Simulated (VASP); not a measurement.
A run of VASP 6.6.1:

File INCAR:

```
SYSTEM = ZnCdSe4S2
PREC = Accurate
ENCUT = 500
EDIFF = 1E-6
ISMEAR = 0
SIGMA = 0.2
LREAL = .False.
LASPH = .True.
NELM = 120
ALGO = Normal
ISIF = 2
LWAVE = .False.
LCHARG = .True.
GGA = PE
LELF = .True.
LVHAR = .True.
NBANDS = 40
GGA_COMPAT = .False.
```

The input KPOINTS:

```
Automatic mesh
0
Gamma
  3 3 2
  0 0 0
```

The input POSCAR:

```
ZnCdSe4S2
1.0
    6.4113820446      0.0000000000      0.0000000000
   -3.2056910223      5.5524197240      0.0000000000
    0.0000000000      0.0000000000      7.7988768779
Zn Cd Se S
1 1 4 2
Direct
    0.0000000000      0.0000000000      0.8182450757
    0.3333333333      0.6666666667      0.3569831167
    0.1917519620      0.8082480380      0.9929274578
    0.1917519620      0.3835039239      0.9929274578
    0.6164960761      0.8082480380      0.9929274578
    0.6666666667      0.3333333333      0.7008961087
    0.6666666667      0.3333333333      0.4307895537
    0.0000000000      0.0000000000      0.1648751218
```

Potentials or basis: VASP PAW PBE potentials, release 64 (Zn, Cd, Se, S).

Command:

```console
$ cat potpaw_PBE.64/Zn/POTCAR potpaw_PBE.64/Cd/POTCAR potpaw_PBE.64/Se/POTCAR potpaw_PBE.64/S/POTCAR > POTCAR
$ mpirun -np 1 vasp_std > vasp.out
```

Hardware: 1 thread of Intel Xeon 8481C, with other jobs on the host.

Q: How long does it take, and how much memory?

A: Run time: 2.2 min on 1 thread of Intel Xeon 8481C, with other jobs on the host, peak memory 0.41 GiB. Counts: scf iterations 17, k points 6.
